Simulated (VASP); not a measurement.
# BN (F-43m) in VASP: G0W0 quasiparticle levels with PBE

Aim: the G0W0 quasiparticle levels of BN with PBE.

All numbers are computed with VASP 6.6.1; they aren't measurements. Logs are shortened: lines on timing, memory, paths and dates and some standing lists are left out, and cuts for length are marked.

## 1. The cell of the first run

It takes space group F-43m (No. 216, cubic). Conventional cell: a = 3.610 Å, b = 3.610 Å, c = 3.610 Å, α = 90.00°, β = 90.00°, γ = 90.00°. B (site symmetry -43m) has 4 N at 1.56 Å within 2.1 Å. Within 2.1 Å of N (site symmetry -43m) lie 4 B at 1.56 Å.

## 2. G0W0 quasiparticle levels, PBE

Input file POSCAR:

```
BN
1.0
    0.0000000000      1.8048245478      1.8048245478
    1.8048245478      0.0000000000      1.8048245478
    1.8048245478      1.8048245478      0.0000000000
B N
1 1
Direct
    0.0000000000      0.0000000000      0.0000000000
    0.2500000000      0.2500000000      0.2500000000
```

Input file INCAR.step1:

```
SYSTEM = BN
  PREC = Accurate
  ENCUT = 500
  EDIFF = 1E-8
  ISMEAR = 0
  SIGMA = 0.01
  LREAL = .False.
  LASPH = .True.
  NELM = 80
  ALGO = Normal
  LWAVE = .True.
  LCHARG = .False.
  GGA = PE
```

Input file INCAR.step2:

```
SYSTEM = BN
  PREC = Accurate
  ENCUT = 500
  EDIFF = 1E-8
  ISMEAR = 0
  SIGMA = 0.01
  LREAL = .False.
  LASPH = .True.
  NELM = 1
  ALGO = Exact
  LWAVE = .True.
  LCHARG = .False.
  GGA = PE
  NBANDS = 34
  LOPTICS = .True.
  ISTART = 1
```

Input file INCAR.step3:

```
SYSTEM = BN
  PREC = Accurate
  ENCUT = 500
  EDIFF = 1E-8
  ISMEAR = 0
  SIGMA = 0.01
  LREAL = .False.
  LASPH = .True.
  ALGO = EVGW0
  LWAVE = .False.
  LCHARG = .False.
  GGA = PE
  NELMGW = 1
  NBANDS = 34
  ENCUTGW = 150.0
  NOMEGA = 48
  PRECFOCK = Fast
  ISTART = 1
  NBANDSGW = 12
```

Input file KPOINTS:

```
Automatic mesh
0
Gamma
  18 18 18
  0 0 0
```

Potentials or basis: VASP PAW PBE potentials, release 64 (B_GW, N_GW).

Run with:

```console
cat potpaw_PBE.64/B_GW/POTCAR potpaw_PBE.64/N_GW/POTCAR > POTCAR
cp INCAR.step1 INCAR
mpirun -np 1 vasp_std > vasp.out
cp INCAR.step2 INCAR
mpirun -np 1 vasp_std > vasp.out
cp INCAR.step3 INCAR
mpirun -np 1 vasp_std > vasp.out
```

OUTCAR:

```text
SYSTEM = BN
   PREC = Accurate
   ENCUT = 500
   EDIFF = 1E-8
   ISMEAR = 0
   LREAL = .False.
   LASPH = .True.
   GGA = PE
   NELMGW = 1
   ENCUTGW = 150.0
   PRECFOCK = Fast
   ISTART = 1

 ion  position               nearest neighbor table
   1  0.000  0.000  0.000-   2 1.56   2 1.56   2 1.56   2 1.56
   2  0.250  0.250  0.250-   1 1.56   1 1.56   1 1.56   1 1.56

  LATTYP: Found a face centered cubic cell.
 ALAT       =     3.6096490956

  Lattice vectors:

 A1 = (   0.0000000000,   1.8048245478,   1.8048245478)
 A2 = (   1.8048245478,   0.0000000000,   1.8048245478)
 A3 = (   1.8048245478,   1.8048245478,   0.0000000000)

Analysis of symmetry for initial positions (statically):
=====================================================================
 Subroutine PRICEL returns:
 Original cell was already a primitive cell.

 Routine SETGRP: Setting up the symmetry group for a
 face centered cubic supercell.

 Subroutine GETGRP returns: Found 24 space group operations
 (whereof 24 operations were pure point group operations)
 out of a pool of 48 trial point group operations.

The static configuration has the point symmetry T_d .

Analysis of symmetry for dynamics (positions and initial velocities):
=====================================================================
 Subroutine PRICEL returns:
 Original cell was already a primitive cell.

 Routine SETGRP: Setting up the symmetry group for a
 face centered cubic supercell.

 Subroutine GETGRP returns: Found 24 space group operations
 (whereof 24 operations were pure point group operations)
 out of a pool of 48 trial point group operations.

The dynamic configuration has the point symmetry T_d .

 Subroutine INISYM returns: Found 24 space group operations
 (whereof 24 operations are pure point group operations),
 and found     1 'primitive' translations

----------------------------------------------------------------------------------------

                                     Primitive cell

  volume of cell :      11.7580

  direct lattice vectors                    reciprocal lattice vectors
     0.000000000  1.804824548  1.804824548    -0.277035239  0.277035239  0.277035239
     1.804824548  0.000000000  1.804824548     0.277035239 -0.277035239  0.277035239
     1.804824548  1.804824548  0.000000000     0.277035239  0.277035239 -0.277035239

  length of vectors
     2.552407353  2.552407353  2.552407353     0.479839109  0.479839109  0.479839109

  position of ions in fractional coordinates (direct lattice)
     0.000000000  0.000000000  0.000000000
     0.250000000  0.250000000  0.250000000

  ion indices of the primitive-cell ions
   primitive index   ion index
                 1           1
                 2           2

----------------------------------------------------------------------------------------

 KPOINTS: Automatic mesh

Automatic generation of k-mesh.
 Grid dimensions read from file:
 generate k-points for:   18   18   18

 Generating k-lattice:

  Cartesian coordinates                     Fractional coordinates (reciprocal lattice)
    -0.015390847  0.015390847  0.015390847     0.055555556  0.000000000  0.000000000
     0.015390847 -0.015390847  0.015390847     0.000000000  0.055555556  0.000000000
     0.015390847  0.015390847 -0.015390847     0.000000000  0.000000000  0.055555556

  Length of vectors
     0.026657728  0.026657728  0.026657728

  Shift w.r.t. Gamma in fractional coordinates (k-lattice)
     0.000000000  0.000000000  0.000000000

 Subroutine IBZKPT returns following result:
 ===========================================

 Found    195 irreducible k-points:

 Following reciprocal coordinates:
            Coordinates               Weight
  0.000000  0.000000  0.000000      1.000000
  0.055556  0.000000  0.000000      8.000000
  0.111111  0.000000  0.000000      8.000000
  0.166667  0.000000  0.000000      8.000000
  0.222222  0.000000  0.000000      8.000000
  0.277778  0.000000  0.000000      8.000000
[... 16 lines left out ...]
 -0.277778  0.055556  0.000000     24.000000
 -0.222222  0.055556  0.000000     24.000000
 [... further k-points ...]
   k-points           NKPTS =    195   k-points in BZ     NKDIM =   5832   number of bands    NBANDS=     34
   number of dos      NEDOS =    301   number of ions     NIONS =      2
   total plane-waves  NPLWV =   8000
   dimension x,y,z NGX =    20 NGY =   20 NGZ =   20
   dimension x,y,z NGXF=    40 NGYF=   40 NGZF=   40
   ions per type =               1   1
   NGX,Y,Z   is equivalent  to a cutoff of  13.03, 13.03, 13.03 a.u.
   NGXF,Y,Z  is equivalent  to a cutoff of  26.05, 26.05, 26.05 a.u.
 SYSTEM =  BN
   PREC   = accura    normal or accurate (medium, high low for compatibility)
   ISTART =      1    job   : 0-new  1-cont  2-samecut
   ICHARG =      0    charge: 1-file 2-atom 10-const
   ISPIN  =      1    spin polarized calculation?
   LNONCOLLINEAR =      F non collinear calculations
   LSORBIT =      F    spin-orbit coupling
   LASPH  =      T    aspherical Exc in radial PAW
   ENCUT  =  500.0 eV  36.75 Ry    6.06 a.u.   4.65  4.65  4.65*2*pi/ulx,y,z
   NELM   =     60;   NELMIN=  2; NELMDL=  0     # of ELM steps
   EDIFF  = 0.1E-07   stopping-criterion for ELM
   LREAL  =      F    real-space projection
   EDIFFG = 0.1E-06   stopping-criterion for IOM
   NSW    =      0    number of steps for IOM
   IBRION =     -1    ionic relax: 0-MD 1-quasi-New 2-CG
   NFREE  =      0    steps in history (QN), initial steepest desc. (CG)
   ISIF   =      0    stress and relaxation
   ISYM   =      3    0-nonsym 1-usesym 2-fastsym
   POTIM  = 0.5000    time-step for ionic-motion
   TEBEG  =    0.0;   TEEND  =   0.0 temperature during run
   PSTRESS=    0.0 pullay stress
   NELECT =       8.0000    total number of electrons
   NUPDOWN=      -1.0000    fix difference up-down
   EMIN   =  10.00;   EMAX   =-10.00  energy-range for DOS
   EFERMI =   0.00;   METHOD = LEGACY
   ISMEAR =     0;   SIGMA  =   0.01  broadening in eV -4-tet -1-fermi 0-gaus
   EFERMI_NEDOS =   21; number of points for ismear=-14 and -15
   IALGO  =     38    algorithm
   IMIX   =      4    mixing-type and parameters
     AMIX     =   0.40;   BMIX     =  1.00
     AMIX_MAG =   1.60;   BMIX_MAG =  1.00
  volume/ion in A,a.u.               =       5.88        39.67
  Fermi-wavevector in a.u.,A,eV,Ry     =   1.439881  2.720980 28.208366  2.073256
  Thomas-Fermi vector in A             =   2.558687
   LORBIT       =      0    0 simple, 1 ext, 2 COOP (PROOUT), +10 PAW based schemes
   GGA     = PE    functional components
   LHFCALC =     T    Hartree Fock is set to
   PRECFOCK=fast      Normal, Fast or Accurate (Low or Medium for compatibility)
   ENCUT4O =  -1.0   cutoff for four orbital integrals eV
   NKREDX  =     1    reduce k-point grid by
   NKREDY  =     1    reduce k-point grid by
   NKREDZ  =     1    reduce k-point grid by
   AEXX    =    1.0000 exact exchange contribution
   HFSCREEN=    0.0000 screening length (either q_TF or 0.3 A-1)
   HFSCREENC=   0.0000 screening length for correlation (either q_TF or 0.3 A-1)
   ENCUTFOCK=  -1.0 apply spherical cutoff to Coloumb kernel
   IVDW    =     0    specifies the selected vdW correction
   LEPSILON=     F    determine dielectric tensor
   LRPA    =     F    only Hartree local field effects (RPA)
   LRPAFORCE           =     F    calculate RPA forces
   ENCUTGW             = 150.0    cutoff for response function in eV
   ENCUTGWSOFT         = 120.0    soft cutoff for Coulomb kernel in GW response function in eV
   ENCUTLF             =  -1.0    cutoff for local field effects
   NELMGW              =     1    number of iterations in solving QP/BSE equation
   NELMHF              =     1    number of iterations in the inner HF iteration
   NKREDLFX            =     1    NKREDLFY  =   1   NKREDLFZ  =   1
 non-spin polarized calculation
 Gauss-broadening in eV      SIGMA  =   0.01
  energy-cutoff  :      500.00
  volume of cell :       11.76
 maximum number of plane-waves:       310
  NGX = 12; NGY = 12; NGZ = 12
   NGX =  9   NGY =  9   NGZ =  9
 maximum number of plane-waves:        59

 QP shifts <psi_nk| G(iteration)W_0 |psi_nk>: iteration 1
 for sc-GW calculations column KS-energies equals QP-energies in previous step
 and V_xc(KS)=  KS-energies - (<T + V_ion + V_H > + <T+V_H+V_ion>^1  + <V_x>^1)

 k-point   1 :       0.0000    0.0000    0.0000
  band No.  KS-energies  QP-energies   sigma(KS)   V_xc(KS)     V^pw_x(r,r')   Z            occupation Imag(sigma)

      1     -12.7681     -14.6201     -17.8806     -15.4976     -26.5180       0.7772       2.0000       1.4556
      2       7.5142       6.9135     -19.0260     -18.2997     -21.8340       0.8270       2.0000       0.0655
      3       7.5142       6.9135     -19.0260     -18.2997     -21.8340       0.8270       2.0000       0.0655
      4       7.5142       6.9135     -19.0260     -18.2997     -21.8340       0.8270       2.0000       0.0655
      5      16.3579      17.8855     -11.9733     -13.8011      -7.0692       0.8357       0.0000      -0.0940
      6      16.3579      17.8855     -11.9733     -13.8011      -7.0692       0.8357       0.0000      -0.0940
      7      16.3579      17.8855     -11.9733     -13.8011      -7.0692       0.8357       0.0000      -0.0940
      8      17.9342      19.2984     -13.7743     -15.4450      -8.4248       0.8165       0.0000      -0.1147
      9      32.3453      33.0309     -10.5964     -11.4582      -3.3152       0.7956       0.0000      -0.5749
     10      35.3490      36.8576     -11.5452     -13.3427      -5.4727       0.8393       0.0000      -0.5591
     11      35.3490      36.8576     -11.5452     -13.3427      -5.4727       0.8393       0.0000      -0.5591
     12      35.9532      36.7898     -10.1177     -11.1082      -3.0561       0.8447       0.0000      -1.0276

 k-point   2 :       0.0556    0.0000    0.0000
  band No.  KS-energies  QP-energies   sigma(KS)   V_xc(KS)     V^pw_x(r,r')   Z            occupation Imag(sigma)
[... 353 lines left out ...]
      1     -11.3247     -13.0470     -17.9964     -15.7700     -26.3639       0.7735       2.0000       1.2443
      2       2.3096       1.1423     -17.7858     -16.3327     -21.6982       0.8033       2.0000       0.1136
      3       5.8433       5.0501     -18.3686     -17.4016     -21.4430       0.8203       2.0000       0.0763
      4       6.6674       5.9695     -18.7251     -17.8777     -21.6906       0.8237       2.0000       0.0713
      5      17.3277      18.7115     -12.8055     -14.4761      -7.7476       0.8284       0.0000      -0.1024
      6      17.6212      19.2402     -12.1735     -14.1260      -6.9602       0.8292       0.0000      -0.1054
      7      18.1840      19.8294     -12.4814     -14.4710      -7.2358       0.8270       0.0000      -0.1082
      8      20.9851      22.7362     -13.8720     -16.0538      -7.9390       0.8026       0.0000      -0.1527
      9      30.0436      31.1733     -10.7821     -12.1349      -4.8619       0.8351       0.0000      -0.3600
     10      30.3584      31.2824     -10.3833     -11.5186      -3.7553       0.8138       0.0000      -0.4191
     11      33.2065      34.3152     -10.8897     -12.2407      -4.1440       0.8207       0.0000      -0.6134
     12      35.7881      36.9106     -10.9327     -12.3167      -3.4331       0.8111       0.0000      -0.9448

 [... further k-points ...]
```

It took 3.3 h on 1 thread of Intel Xeon 8259CL, shared host; peak memory 8.5 GiB.

What came out:

| Property | Result |
| --- | --- |
| Quasiparticle gap | 5.94 eV |
| Least direct quasiparticle gap | 10.97 eV |
| Band gap of the starting levels on the mesh | 4.47 eV |
| Least direct gap of the starting levels on the mesh | 8.84 eV |

Caveat: bands, screening cutoff and mesh are small and nothing is extrapolated, so the quasiparticle values aren't converged.
